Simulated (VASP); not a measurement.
**RuAu: single point with PBE**

Crystal: RuAu.

```xyz
2
Lattice="3.1648 0.0633 0.0000 0.0633 3.1648 0.0000 0.0000 0.0000 3.1648" Properties=species:S:1:pos:R:3 pbc="T T T"
Ru    0.0000    0.0000    0.0000
Au    1.6141    1.6141    1.5824
```

| Item | Value |
| --- | --- |
| Program | VASP 6.6.1 |
| Task | single point |
| Functional | PBE |
| Potentials or basis | VASP PAW PBE potentials, release 64 (Ru_pv, Au) |
| Cutoff | 500 eV |
| k mesh | 7 × 7 × 7 |
| Occupations | fermi-dirac, width 0.05 eV |
| Spin | no spin polarisation |

```json
{
 "Pressure": "0.3 GPa",
 "Band gap on the k mesh": "zero (an odd number of electrons rules out a gap without spin polarisation)"
}
```

Stress tensor (GPa, compression positive):
```
 0.26 -6.31  0.00
-6.31  0.26  0.00
 0.00  0.00  0.51
```

Levels at points of the mesh, in eV from the Fermi level:
```
           k point  band 10  band 11  band 12  band 13  band 14  band 15  band 16  band 17
(0.00, 0.00, 0.00)    -1.02    -1.00     0.47     0.63     0.83     7.74     7.76     7.81
```

Wall time 22 s on 1 thread of Intel Xeon 8481C (shared host), peak memory 0.17 GiB.

Caveat: spin-orbit coupling is left out, which moves the levels of the heavy elements.
